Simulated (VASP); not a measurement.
# Cr (Fm-3m) in VASP: single point with PBEsol

Aim: the single point of Cr with PBEsol.

Everything below comes from runs of VASP 6.6.1. Logs are shortened: lines on timing, memory, paths and dates and some standing lists are left out, and cuts for length are marked.

## (1) The cell of the first run

Symmetry: Fm-3m, No. 225, cubic system. Conventional cell: a = 3.585 Å, b = 3.585 Å, c = 3.585 Å, α = 90.00°, β = 90.00°, γ = 90.00°. Within 3.3 Å of Cr (site symmetry m-3m) lie 12 Cr at 2.54 Å.

## (2) Single point, PBEsol

INCAR

```
PREC = Accurate
ENCUT = 520
EDIFF = 1E-6
ISMEAR = -1
SIGMA = 0.13605693000000002
LREAL = F
LASPH = T
NELM = 100
ALGO = Normal
ISIF = 2
LWAVE = F
LCHARG = F
GGA = PS
NBANDS = 12
```

KPOINTS

```
Automatic mesh
0
Gamma
  16 16 16
```

POSCAR

```
Cr
1.0
    0.0000000000      1.7925618986      1.7925618986
    1.7925618986      0.0000000000      1.7925618986
    1.7925618986      1.7925618986      0.0000000000
Cr
1
Direct
    0.0000000000      0.0000000000      0.0000000000
```

Potentials or basis: VASP PAW PBE potentials, release 64 (Cr_pv).

On the command line:

```bash
$ cat potpaw_PBE.64/Cr_pv/POTCAR > POTCAR
$ mpirun -np 1 vasp_std > vasp.out
```

OUTCAR:

```text
PREC = Accurate
   ENCUT = 520
   EDIFF = 1E-6
   ISMEAR = -1
   LREAL = F
   LASPH = T
   NELM = 100
   ISIF = 2
   GGA = PS

 ion  position               nearest neighbor table
   1  0.000  0.000  0.000-

  LATTYP: Found a face centered cubic cell.
 ALAT       =     3.5851237972

  Lattice vectors:

 A1 = (   0.0000000000,   1.7925618986,   1.7925618986)
 A2 = (   1.7925618986,   0.0000000000,   1.7925618986)
 A3 = (   1.7925618986,   1.7925618986,   0.0000000000)

Analysis of symmetry for initial positions (statically):
=====================================================================
 Subroutine PRICEL returns:
 Original cell was already a primitive cell.

 Routine SETGRP: Setting up the symmetry group for a
 face centered cubic supercell.

 Subroutine GETGRP returns: Found 48 space group operations
 (whereof 48 operations were pure point group operations)
 out of a pool of 48 trial point group operations.

The static configuration has the point symmetry O_h .

Analysis of symmetry for dynamics (positions and initial velocities):
=====================================================================
 Subroutine PRICEL returns:
 Original cell was already a primitive cell.

 Routine SETGRP: Setting up the symmetry group for a
 face centered cubic supercell.

 Subroutine GETGRP returns: Found 48 space group operations
 (whereof 48 operations were pure point group operations)
 out of a pool of 48 trial point group operations.

The dynamic configuration has the point symmetry O_h .

 Subroutine INISYM returns: Found 48 space group operations
 (whereof 48 operations are pure point group operations),
 and found     1 'primitive' translations

----------------------------------------------------------------------------------------

                                     Primitive cell

  volume of cell :      11.5200

  direct lattice vectors                    reciprocal lattice vectors
     0.000000000  1.792561899  1.792561899    -0.278930396  0.278930396  0.278930396
     1.792561899  0.000000000  1.792561899     0.278930396 -0.278930396  0.278930396
     1.792561899  1.792561899  0.000000000     0.278930396  0.278930396 -0.278930396

  length of vectors
     2.535065348  2.535065348  2.535065348     0.483121617  0.483121617  0.483121617

  position of ions in fractional coordinates (direct lattice)
     0.000000000  0.000000000  0.000000000

  ion indices of the primitive-cell ions
   primitive index   ion index
                 1           1

----------------------------------------------------------------------------------------

 KPOINTS: Automatic mesh

Automatic generation of k-mesh.
 Grid dimensions read from file:
 generate k-points for:   16   16   16

 Generating k-lattice:

  Cartesian coordinates                     Fractional coordinates (reciprocal lattice)
    -0.017433150  0.017433150  0.017433150     0.062500000  0.000000000  0.000000000
     0.017433150 -0.017433150  0.017433150     0.000000000  0.062500000  0.000000000
     0.017433150  0.017433150 -0.017433150     0.000000000  0.000000000  0.062500000

  Length of vectors
     0.030195101  0.030195101  0.030195101

  Shift w.r.t. Gamma in fractional coordinates (k-lattice)
     0.000000000  0.000000000  0.000000000

 Subroutine IBZKPT returns following result:
 ===========================================

 Found    145 irreducible k-points:

 Following reciprocal coordinates:
            Coordinates               Weight
  0.000000  0.000000  0.000000      1.000000
  0.062500  0.000000  0.000000      8.000000
  0.125000  0.000000  0.000000      8.000000
  0.187500  0.000000  0.000000      8.000000
  0.250000  0.000000  0.000000      8.000000
  0.312500  0.000000  0.000000      8.000000
[... 16 lines left out ...]
 -0.125000  0.062500  0.000000     24.000000
 -0.062500  0.062500  0.000000     12.000000
 [... further k-points ...]
   k-points           NKPTS =    145   k-points in BZ     NKDIM =    145   number of bands    NBANDS=     12
   number of dos      NEDOS =    301   number of ions     NIONS =      1
   total plane-waves  NPLWV =   8000
   dimension x,y,z NGX =    20 NGY =   20 NGZ =   20
   dimension x,y,z NGXF=    40 NGYF=   40 NGZF=   40
   ions per type =               1
   NGX,Y,Z   is equivalent  to a cutoff of  13.12, 13.12, 13.12 a.u.
   NGXF,Y,Z  is equivalent  to a cutoff of  26.23, 26.23, 26.23 a.u.
 SYSTEM =  unknown system
   PREC   = accura    normal or accurate (medium, high low for compatibility)
   ISTART =      0    job   : 0-new  1-cont  2-samecut
   ICHARG =      2    charge: 1-file 2-atom 10-const
   ISPIN  =      1    spin polarized calculation?
   LNONCOLLINEAR =      F non collinear calculations
   LSORBIT =      F    spin-orbit coupling
   LASPH  =      T    aspherical Exc in radial PAW
   ENCUT  =  520.0 eV  38.22 Ry    6.18 a.u.   4.71  4.71  4.71*2*pi/ulx,y,z
   NELM   =    100;   NELMIN=  2; NELMDL= -5     # of ELM steps
   EDIFF  = 0.1E-05   stopping-criterion for ELM
   LREAL  =      F    real-space projection
   EDIFFG = 0.1E-04   stopping-criterion for IOM
   NSW    =      0    number of steps for IOM
   IBRION =     -1    ionic relax: 0-MD 1-quasi-New 2-CG
   NFREE  =      0    steps in history (QN), initial steepest desc. (CG)
   ISIF   =      2    stress and relaxation
   ISYM   =      2    0-nonsym 1-usesym 2-fastsym
   POTIM  = 0.5000    time-step for ionic-motion
   TEBEG  =    0.0;   TEEND  =   0.0 temperature during run
   PSTRESS=    0.0 pullay stress
   NELECT =      12.0000    total number of electrons
   NUPDOWN=      -1.0000    fix difference up-down
   EMIN   =  10.00;   EMAX   =-10.00  energy-range for DOS
   EFERMI =   0.00;   METHOD = LEGACY
   ISMEAR =    -1;   SIGMA  =   0.14  broadening in eV -4-tet -1-fermi 0-gaus
   EFERMI_NEDOS =   21; number of points for ismear=-14 and -15
   IALGO  =     38    algorithm
   IMIX   =      4    mixing-type and parameters
     AMIX     =   0.40;   BMIX     =  1.00
     AMIX_MAG =   1.60;   BMIX_MAG =  1.00
  volume/ion in A,a.u.               =      11.52        77.74
  Fermi-wavevector in a.u.,A,eV,Ry     =   1.659527  3.136052 37.470868  2.754031
  Thomas-Fermi vector in A             =   2.746921
   LORBIT       =      0    0 simple, 1 ext, 2 COOP (PROOUT), +10 PAW based schemes
   GGA     = PS    functional components
   LHFCALC =     F    Hartree Fock is set to
   AEXX    =    0.0000 exact exchange contribution
   IVDW    =     0    specifies the selected vdW correction
   LEPSILON=     F    determine dielectric tensor
   LRPA    =     F    only Hartree local field effects (RPA)
 non-spin polarized calculation
  energy-cutoff  :      520.00
  volume of cell :       11.52
 maximum number of plane-waves:       331
   NGX =  9   NGY =  9   NGZ =  9

 number of electron      12.0000007 magnetization

 Free energy of the ion-electron system (eV)
  ---------------------------------------------------
  ext. energy  EPLUGINS =         0.00000000
  ---------------------------------------------------
  free energy    TOTEN  =        -9.88549375 eV

  energy without entropy =       -9.78404607  energy(sigma->0) =       -9.83476991

 E-fermi :  10.6195     XC(G=0): -13.8353

 val. band max:       10.6157385836   @ k =   0.3125   0.2500   0.0000
 cond. band min:      10.6243811843   @ k =   0.3750   0.3125   0.0625
 fundamental gap:      0.0086426007
 Fermi energy:        10.6194735671

 k-point     1 :       0.0000    0.0000    0.0000
  band No.  band energies     occupation
      1     -31.5581      2.00000
      2     -31.5581      2.00000
      3     -31.5581      2.00000
      4       2.9753      2.00000
      5      10.1567      1.93551
      6      10.1567      1.93551
      7      10.1567      1.93551
      8      11.9741      0.00009
      9      11.9741      0.00009
     10      18.1432      0.00000
     11      30.6038      0.00000
     12      36.3637      0.00000

 k-point     2 :       0.0625    0.0000    0.0000
  band No.  band energies     occupation
      1     -31.5954      2.00000
      2     -31.5627      2.00000
      3     -31.5627      2.00000
      4       3.1387      2.00000
      5      10.0772      1.96351
      6      10.2118      1.90483
      7      10.2118      1.90483
      8      11.9427      0.00012
      9      11.9427      0.00012
     10      18.1431      0.00000
     11      30.6762      0.00000
     12      35.0205      0.00000

 k-point     3 :       0.1250    0.0000    0.0000
  band No.  band energies     occupation
      1     -31.7010      2.00000
      2     -31.5758      2.00000
      3     -31.5758      2.00000
      4       3.6117      2.00000
      5       9.8700      1.99193
      6      10.3477      1.76105
      7      10.3477      1.76105
      8      11.8821      0.00019
      9      11.8821      0.00019
     10      18.1431      0.00000
     11      30.5994      0.00000
     12      32.9070      0.00000

 k-point     4 :       0.1875    0.0000    0.0000
  band No.  band energies     occupation
      1     -31.8571      2.00000
      2     -31.5955      2.00000
      3     -31.5955      2.00000
      4       4.3369      2.00000
      5       9.6232      1.99868
      6      10.4668      1.50875
      7      10.4668      1.50875
      8      11.8971      0.00017
      9      11.8971      0.00017
     10      18.1430      0.00000
     11      29.2120      0.00000
     12      31.8767      0.00000

 k-point     5 :       0.2500    0.0000    0.0000
  band No.  band energies     occupation
      1     -32.0384      2.00000
      2     -31.6185      2.00000
      3     -31.6185      2.00000
      4       5.1923      2.00000
      5       9.4808      1.99954
      6      10.4529      1.54559
      7      10.4529      1.54558
      8      12.1038      0.00004
      9      12.1038      0.00004
     10      18.1428      0.00000
     11      26.9439      0.00000
     12      31.4027      0.00000

 k-point     6 :       0.3125    0.0000    0.0000
  band No.  band energies     occupation
      1     -32.2167      2.00000
      2     -31.6415      2.00000
      3     -31.6415      2.00000
      4       5.9532      2.00000
      5       9.6527      1.99836
      6      10.3214      1.79884
      7      10.3214      1.79884
      8      12.4687      0.00000
      9      12.4687      0.00000
     10      18.1425      0.00000
     11      24.6471      0.00000
     12      30.7755      0.00000

 k-point     7 :       0.3750    0.0000    0.0000
  band No.  band energies     occupation
      1     -32.3657      2.00000
      2     -31.6609      2.00000
      3     -31.6609      2.00000
      4       6.3894      2.00000
      5      10.1661      1.93105
      6      10.1661      1.93105
      7      10.2813      1.84621
      8      12.8570      0.00000
      9      12.8570      0.00000
     10      18.1420      0.00000
     11      22.5614      0.00000
     12      30.1498      0.00000

 k-point     8 :       0.4375    0.0000    0.0000
  band No.  band energies     occupation
      1     -32.4642      2.00000
      2     -31.6738      2.00000
      3     -31.6738      2.00000
      4       6.5363      2.00000
      5      10.0518      1.96963
      6      10.0518      1.96963
      7      11.0983      0.05753
      8      13.1468      0.00000
      9      13.1468      0.00000
     10      18.1409      0.00000
     11      20.9689      0.00000
     12      29.7122      0.00000
[... 166 lines left out ...]
 k-point    20 :      -0.3125    0.0625    0.0000
  band No.  band energies     occupation
      1     -32.2656      2.00000
      2     -31.6860      2.00000
      3     -31.6406      2.00000
      4       6.2636      2.00000
      5       9.6671      1.99818
      6      10.1944      1.91578
      7      10.3387      1.77467
      8      12.3543      0.00001
      9      13.0227      0.00000
     10      18.1424      0.00000
     11      23.9833      0.00000
     12      30.3586      0.00000

 k-point    21 :      -0.2500    0.0625    0.0000
  band No.  band energies     occupation
      1     -32.1001      2.00000
      2     -31.6639      2.00000
      3     -31.6163      2.00000
      4       5.5946      2.00000
      5       9.3903      1.99976
      6      10.3673      1.72900
      7      10.5013      1.40893
      8      11.9234      0.00014
      9      12.5885      0.00000
     10      18.1427      0.00000
     11      26.2475      0.00000
     12      30.9158      0.00000

 k-point    22 :      -0.1875    0.0625    0.0000
  band No.  band energies     occupation
      1     -31.9236      2.00000
      2     -31.6375      2.00000
      3     -31.5932      2.00000
      4       4.7443      2.00000
      5       9.4690      1.99957
      6      10.4735      1.49028
      7      10.5689      1.18372
      8      11.6562      0.00098
      9      12.2393      0.00001
     10      18.1430      0.00000
     11      28.5721      0.00000
     12      31.3800      0.00000

 k-point    23 :      -0.1250    0.0625    0.0000
  band No.  band energies     occupation
      1     -31.7636      2.00000
      2     -31.6101      2.00000
      3     -31.5748      2.00000
      4       3.9647      2.00000
      5       9.7023      1.99764
      6      10.4435      1.56940
      7      10.4542      1.54228
      8      11.6624      0.00094
      9      12.0535      0.00005
     10      18.1431      0.00000
     11      30.4140      0.00000
     12      32.0455      0.00000

 k-point    24 :      -0.0625    0.0625    0.0000
  band No.  band energies     occupation
      1     -31.6478      2.00000
      2     -31.5838      2.00000
      3     -31.5641      2.00000
      4       3.4054      2.00000
      5       9.9383      1.98670
      6      10.2916      1.83518
      7      10.3182      1.80312
      8      11.8066      0.00032
      9      11.9919      0.00008
     10      18.1431      0.00000
     11      30.7461      0.00000
     12      33.7913      0.00000

 [... further k-points ...]
[... 5 lines left out ...]
  --------------------------------------------------------------------------------------
  -------------------------------------------------------------------------------------
  Total       -0.0785943     -0.0785943     -0.0785943      0.0000000     -0.0000000      0.0000000
  in kB      -10.9307337    -10.9307337    -10.9307337      0.0000000     -0.0000000      0.0000000
  external PRESSURE =     -10.9307337 kB  Pullay stress =       0.0000000 kB

 VOLUME and BASIS-vectors are now :
 -----------------------------------------------------------------------------
  energy-cutoff  :      520.00
  volume of cell :       11.52
      direct lattice vectors                 reciprocal lattice vectors
     0.000000000  1.792561899  1.792561899    -0.278930396  0.278930396  0.278930396
     1.792561899  0.000000000  1.792561899     0.278930396 -0.278930396  0.278930396
     1.792561899  1.792561899  0.000000000     0.278930396  0.278930396 -0.278930396

 POSITION                                       TOTAL-FORCE (eV/Angst)
 -----------------------------------------------------------------------------------
      0.00000      0.00000      0.00000         0.000000      0.000000      0.000000
 -----------------------------------------------------------------------------------
    total drift:                                0.000000     -0.000000      0.000000

  FREE ENERGIE OF THE ION-ELECTRON SYSTEM (eV)
  ---------------------------------------------------
  free  energy   TOTEN  =        -9.8854937469 eV

  energy  without entropy=       -9.7840460735  energy(sigma->0) =       -9.83476991
```

Run time: 25 s. Hardware: 1 thread of Intel Xeon 8259CL, shared host; peak memory 0.14 GiB.

What came out:

* Free energy: -9.8855 eV
* Pressure: -1.1 GPa
* Band gap on the k mesh: zero (band 6 reaches 13.20 eV, above the bottom of band 7 at 10.16 eV)

Caveat: the PAW data sets were made with another functional, which shifts forces and pressure a little; the run has no spin polarisation. Spin polarisation is off, so any magnetic state and its effect on volume and gap are missing.
